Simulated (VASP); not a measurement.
A run of VASP 6.6.1 is set up as follows.

INCAR

```
ALGO = Normal
EDIFF = 1E-6
ENCUT = 700
GGA = PS
GGA_COMPAT = False
ISIF = 2
ISMEAR = 0
ISPIN = 2
LASPH = True
LCHARG = False
LMAXMIX = 4
LORBIT = 11
LREAL = False
LWAVE = False
MAGMOM = 5 0 0 0 0 0 0 0 0 0 0 0
NBANDS = 70
NELM = 200
PREC = Accurate
SIGMA = 0.05
```

The input KPOINTS:

```
k-points
0
Gamma
  4 4 3
```

File POSCAR:

```
Sn3IrO8
1.0
    4.7373500000      0.0000000000      0.0000000000
    0.0000000000      4.7373500000      0.0000000000
    0.0000000000      0.0000000000      6.3728000000
Ir Sn O
1 3 8
Direct
    1.0000000000      1.0000000000      0.0000000000
    1.0000000000      1.0000000000      0.5000000000
    0.5000000000      0.5000000000      0.2480852912
    0.5000000000      0.5000000000      0.7519147088
    0.2968981925      0.2968981925      0.0000000000
    0.3076883062      0.3076883062      0.5000000000
    0.1906566102      0.8093433898      0.2437520800
    0.1906566102      0.8093433898      0.7562479200
    0.7031018075      0.7031018075      0.0000000000
    0.6923116938      0.6923116938      0.5000000000
    0.8093433898      0.1906566102      0.2437520800
    0.8093433898      0.1906566102      0.7562479200
```

Potentials or basis: VASP PAW PBE potentials, release 64 (Ir_sv_GW, Sn_d, O).

The run is started by

```sh
$ cat potpaw_PBE.64/Ir_sv_GW/POTCAR potpaw_PBE.64/Sn_d/POTCAR potpaw_PBE.64/O/POTCAR > POTCAR
$ mpirun -np 1 vasp_std > vasp.out
```

Problem. What does it give for the site moments?

Solution. Ir +0.62; Sn -0.00; O +0.07, +0.00, +0.04 (each value once) μB.

Problem. What does it give for the pressure?

Solution. -0.9 GPa.

Problem. What does it give for the band gap on the k mesh?

Solution. Zero (filled and empty bands overlap).

Problem. Estimate the net moment.

Solution. 0.99 μB per cell.

Forces in eV/Å, atoms in the order of the input:
```
Ir   0.000  0.000  0.000
Sn   0.000  0.000  0.000
Sn   0.000  0.000 -0.023
Sn   0.000  0.000  0.023
O   -0.060 -0.060  0.000
O   -0.010 -0.010  0.000
O   -0.094  0.094 -0.154
O   -0.094  0.094  0.154
O    0.060  0.060  0.000
O    0.010  0.010  0.000
O    0.094 -0.094 -0.154
O    0.094 -0.094  0.154
```

Caveat: the PAW data sets were made with another functional, which shifts forces and pressure a little; spin-orbit coupling is left out, which moves the levels of the heavy elements.

Time and hardware: the PBEsol single point behind this (12 atoms in its input) took 4.9 min (wall time) on one MPI rank of Intel Xeon 6975P-C (Granite Rapids). The host was shared with other jobs.
